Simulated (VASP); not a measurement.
The system is ZnHgO2.

```
Zn O Hg
1.0
     3.32639    0.00000    0.00000
     0.00000    3.32639    0.00000
     0.00000    0.00000    5.19307
Zn O Hg
1 2 1
Direct
  0.00000 0.00000 0.00000
  0.00000 0.50000 0.20343
  0.50000 0.00000 0.79657
  0.50000 0.50000 0.50000
```

Base run:

- Program: VASP 6.6.1
- Functional: r2SCAN
- Potentials or basis: VASP PAW PBE potentials, release 64 (Zn, O, Hg)
- Cutoff: 660 eV
- k mesh: 6 × 6 × 4
- Occupations: fermi-dirac, width 0.02 eV
- Spin: no spin polarisation

Its results: band gap on the k mesh zero (filled and empty bands touch); pressure 1.1 GPa; largest force 0.063 eV/Å.

Q: The run is repeated on the same cell with these changes: functional from r2SCAN to PBE; cutoff from 660 eV to 600 eV. What comes out?

A: Band gap on the k mesh zero (filled and empty bands touch); pressure 5.9 GPa; largest force 0.012 eV/Å.

Caveats: semilocal functionals underestimate gaps, and a narrow one can read as zero; spin-orbit coupling is left out, which moves the levels of the heavy elements; the PAW data sets were made with another functional, which shifts forces and pressure a little (at least some runs); the cell stands under pressure (at least some runs).

Wall times with 4 atoms in the input: PBE single point, 1.9 min; r2SCAN single point, 6 min. They ran on one MPI rank of Intel Xeon (Emerald Rapids). Launch command: `mpirun -np 1 vasp_std > vasp.out`. Each time covers all that its run computed. The hosts were shared with other jobs, which can slow a run.
